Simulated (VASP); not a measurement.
# Si5PdW2 (P4/mmm) in VASP: single point with PBE

Aim: the single point of Si5PdW2 with PBE.

Everything below comes from runs of VASP 6.6.1. Logs are shortened: lines on timing, memory, paths and dates and some standing lists are left out, and cuts for length are marked.

## Step 1: The cell of the first run

Symmetry: P4/mmm, No. 123, tetragonal system. Conventional cell: a = 3.239 Å, b = 3.239 Å, c = 10.781 Å, α = 90.00°, β = 90.00°, γ = 90.00°. Si (site symmetry 4mm) has 6 Si at 2.66 to 3.24 Å and 4 Pd at 2.71 Å and 4 W at 2.72 Å within 3.5 Å. Within 3.4 Å of Si (site symmetry 4mm) lie 10 Si at 2.58 to 3.24 Å and 4 W at 2.58 Å. Within 3.3 Å of Si (site symmetry 4/mmm) lie 2 W at 2.49 Å and 12 Si at 2.63 to 3.24 Å. Within 3.6 Å of Pd (site symmetry 4/mmm) lie 8 Si at 2.71 Å and 2 W at 2.90 Å and 4 Pd at 3.24 Å. Within 3.3 Å of W (site symmetry 4mm) lie 9 Si at 2.49 to 2.72 Å and 1 Pd at 2.90 Å and 4 W at 3.24 Å.

## Step 2: Single point, PBE

File POSCAR:

```
Si5PdW2
1.0
    3.2393843880      0.0000000000      0.0000000000
    0.0000000000      3.2393843880      0.0000000000
    0.0000000000      0.0000000000     10.7811587261
Si Pd W
5 1 2
Direct
    0.5000000000      0.5000000000      0.8659807185
    0.5000000000      0.5000000000      0.1340192815
    0.5000000000      0.5000000000      0.6195271674
    0.0000000000      0.0000000000      0.5000000000
    0.5000000000      0.5000000000      0.3804728326
    0.0000000000      0.0000000000      0.0000000000
    0.0000000000      0.0000000000      0.7306059541
    0.0000000000      0.0000000000      0.2693940459
```

File INCAR.step1:

```
SYSTEM = Si5PdW2
ALGO = Normal
EDIFF = 1E-6
ENCUT = 400
GGA = PE
GGA_COMPAT = .FALSE.
ISIF = 2
ISMEAR = 0
LASPH = .TRUE.
LCHARG = .TRUE.
LMAXMIX = 4
LORBIT = 11
LREAL = .FALSE.
LWAVE = .FALSE.
NBANDS = 39
NEDOS = 2001
NELM = 120
PREC = Accurate
SIGMA = 0.1
```

File KPOINTS.step1:

```
k-points
0
G
  10 10 4
  0 0 0
```

File INCAR.step2:

```
SYSTEM = Si5PdW2
ALGO = Normal
EDIFF = 1E-6
ENCUT = 400
GGA = PE
GGA_COMPAT = .FALSE.
ICHARG = 11
ISIF = 2
ISMEAR = -5
LASPH = .TRUE.
LCHARG = .FALSE.
LMAXMIX = 4
LORBIT = 10
LREAL = .FALSE.
LWAVE = .FALSE.
NBANDS = 39
NEDOS = 1001
NELM = 120
PREC = Accurate
SIGMA = 0.1
```

File KPOINTS.step2:

```
k-points
0
G
  15 15 6
  0 0 0
```

Potentials or basis: VASP PAW PBE potentials, release 64 (Si, Pd, W_sv).

On the command line:

```
cat potpaw_PBE.64/Si/POTCAR potpaw_PBE.64/Pd/POTCAR potpaw_PBE.64/W_sv/POTCAR > POTCAR
cp INCAR.step1 INCAR
cp KPOINTS.step1 KPOINTS
mpirun -np 1 vasp_std > vasp.out
cp INCAR.step2 INCAR
cp KPOINTS.step2 KPOINTS
mpirun -np 1 vasp_std > vasp.out
```

OUTCAR:

```text
SYSTEM = Si5PdW2
   EDIFF = 1E-6
   ENCUT = 400
   GGA = PE
   ICHARG = 11
   ISIF = 2
   ISMEAR = -5
   LASPH = .TRUE.
   LORBIT = 10
   LREAL = .FALSE.
   NELM = 120
   PREC = Accurate

 ion  position               nearest neighbor table
   1  0.500  0.500  0.866-   3 2.66   6 2.71   6 2.71   6 2.71   6 2.71   7 2.72   7 2.72   7 2.72
                             7 2.72   2 2.89
   2  0.500  0.500  0.134-   5 2.66   6 2.71   6 2.71   6 2.71   6 2.71   8 2.72   8 2.72   8 2.72
                             8 2.72   1 2.89
   3  0.500  0.500  0.620-   5 2.58   7 2.58   7 2.58   7 2.58   7 2.58   4 2.63   4 2.63   4 2.63
                             4 2.63   1 2.66
   4  0.000  0.000  0.500-   7 2.49   8 2.49   3 2.63   5 2.63   3 2.63   5 2.63   3 2.63   5 2.63
                             3 2.63   5 2.63
   5  0.500  0.500  0.380-   3 2.58   8 2.58   8 2.58   8 2.58   8 2.58   4 2.63   4 2.63   4 2.63
                             4 2.63   2 2.66
   6  0.000  0.000  0.000-   1 2.71   2 2.71   1 2.71   2 2.71   1 2.71   2 2.71   1 2.71   2 2.71
                             7 2.90   8 2.90
   7  0.000  0.000  0.731-   4 2.49   3 2.58   3 2.58   3 2.58   3 2.58   1 2.72   1 2.72   1 2.72
                             1 2.72   6 2.90
   8  0.000  0.000  0.269-   4 2.49   5 2.58   5 2.58   5 2.58   5 2.58   2 2.72   2 2.72   2 2.72
                             2 2.72   6 2.90

  LATTYP: Found a simple tetragonal cell.
 ALAT       =     3.2393843880
 C/A-ratio  =     3.3281504863

  Lattice vectors:

 A1 = (   3.2393843880,   0.0000000000,   0.0000000000)
 A2 = (   0.0000000000,   3.2393843880,   0.0000000000)
 A3 = (   0.0000000000,   0.0000000000,  10.7811587261)

Analysis of symmetry for initial positions (statically):
=====================================================================
 Subroutine PRICEL returns:
 Original cell was already a primitive cell.

 Routine SETGRP: Setting up the symmetry group for a
 simple tetragonal supercell.

 Subroutine GETGRP returns: Found 16 space group operations
 (whereof 16 operations were pure point group operations)
 out of a pool of 16 trial point group operations.

The static configuration has the point symmetry D_4h.

Analysis of symmetry for dynamics (positions and initial velocities):
=====================================================================
 Subroutine PRICEL returns:
 Original cell was already a primitive cell.

 Routine SETGRP: Setting up the symmetry group for a
[... 137 lines left out ...]
   IALGO  =     38    algorithm
   IMIX   =      4    mixing-type and parameters
     AMIX     =   0.40;   BMIX     =  1.00
     AMIX_MAG =   1.60;   BMIX_MAG =  1.00
  volume/ion in A,a.u.               =      14.14        95.43
  Fermi-wavevector in a.u.,A,eV,Ry     =   1.310250  2.476013 23.357855  1.716754
  Thomas-Fermi vector in A             =   2.440793
   LORBIT       =     10    0 simple, 1 ext, 2 COOP (PROOUT), +10 PAW based schemes
   GGA     = PE    functional components
   LHFCALC =     F    Hartree Fock is set to
   AEXX    =    0.0000 exact exchange contribution
   IVDW    =     0    specifies the selected vdW correction
   LEPSILON=     F    determine dielectric tensor
   LRPA    =     F    only Hartree local field effects (RPA)
 non-spin polarized calculation
 Fermi weights with tetrahedron method with Bloechl corrections
  energy-cutoff  :      400.00
  volume of cell :      113.13
 maximum number of plane-waves:      2079
 NGX is ok and might be reduce to    24

 number of electron      57.9999996 magnetization

 Free energy of the ion-electron system (eV)
  ---------------------------------------------------
  ext. energy  EPLUGINS =         0.00000000
  ---------------------------------------------------
  free energy    TOTEN  =       -58.44227059 eV

  energy without entropy =      -58.44227059  energy(sigma->0) =      -58.44227059

 E-fermi :  11.1477     XC(G=0): -12.3041

 val. band max:       11.1712253617   @ k =   0.4667   0.4667   0.1667
 cond. band min:      11.1299659798   @ k =   0.3333   0.3333   0.3333
 fundamental gap:     -0.0412593819
 Fermi energy:        11.1476940244

 k-point     1 :       0.0000    0.0000    0.0000
  band No.  band energies     occupation
      1     -62.6666      2.00000
      2     -62.6666      2.00000
      3     -26.9644      2.00000
      4     -26.9614      2.00000
      5     -26.8642      2.00000
      6     -26.8642      2.00000
[... 997 lines left out ...]
     38      15.5198      0.00000
     39      15.6878      0.00000

 [... further k-points ...]

------------------------ aborting loop because EDIFF is reached ----------------------------------------

  FORCE on cell =-STRESS in cart. coord.  units (eV):
  Direction    XX          YY          ZZ          XY          YZ          ZX
  --------------------------------------------------------------------------------------
  -------------------------------------------------------------------------------------
  Total        0.7906686      0.7906686      0.0621248      0.0000000      0.0000000     -0.0000000
  in kB       11.1973350     11.1973350      0.8798020      0.0000000      0.0000000     -0.0000000
  external PRESSURE =       7.7581573 kB  Pullay stress =       0.0000000 kB

 VOLUME and BASIS-vectors are now :
 -----------------------------------------------------------------------------
  energy-cutoff  :      400.00
  volume of cell :      113.13
      direct lattice vectors                 reciprocal lattice vectors
     3.239384388  0.000000000  0.000000000     0.308700630  0.000000000  0.000000000
     0.000000000  3.239384388  0.000000000     0.000000000  0.308700630  0.000000000
     0.000000000  0.000000000 10.781158726     0.000000000  0.000000000  0.092754408

 POSITION                                       TOTAL-FORCE (eV/Angst)
 -----------------------------------------------------------------------------------
      1.61969      1.61969      9.33628        -0.000000      0.000000      0.051175
      1.61969      1.61969      1.44488         0.000000      0.000000     -0.051175
      1.61969      1.61969      6.67922        -0.000000     -0.000000      0.080325
      0.00000      0.00000      5.39058        -0.000000     -0.000000      0.000000
      1.61969      1.61969      4.10194        -0.000000     -0.000000     -0.080325
      0.00000      0.00000      0.00000        -0.000000     -0.000000      0.000000
      0.00000      0.00000      7.87678        -0.000000     -0.000000     -0.105115
      0.00000      0.00000      2.90438        -0.000000     -0.000000      0.105115
 -----------------------------------------------------------------------------------
    total drift:                                0.000000      0.000000      0.000000

  FREE ENERGIE OF THE ION-ELECTRON SYSTEM (eV)
  ---------------------------------------------------
  free  energy   TOTEN  =       -58.4422705944 eV

  energy  without entropy=      -58.4422705944  energy(sigma->0) =      -58.44227059

 total charge

# of ion       s       p       d       tot
------------------------------------------
    1        0.764   0.779   0.000   1.543
    2        0.764   0.779   0.000   1.543
    3        0.746   0.878   0.000   1.624
    4        0.775   0.864   0.000   1.639
    5        0.746   0.878   0.000   1.624
    6        0.485   0.523   8.564   9.572
    7        2.317   6.268   3.556  12.141
    8        2.317   6.268   3.556  12.141
--------------------------------------------------
tot          8.913  17.239  15.676  41.827
```

It took 4.8 min on 1 thread of Oxide Virtual Turin-like, shared host; peak memory 0.42 GiB.

What came out:

| Property | Result |
| --- | --- |
| Valence electrons inside the program's atomic spheres | Si 1.54, 1.62, 1.64 (each value once); Pd 9.57; W 12.14 |

Caveat: spin-orbit coupling is left out, which moves the levels of the heavy elements.
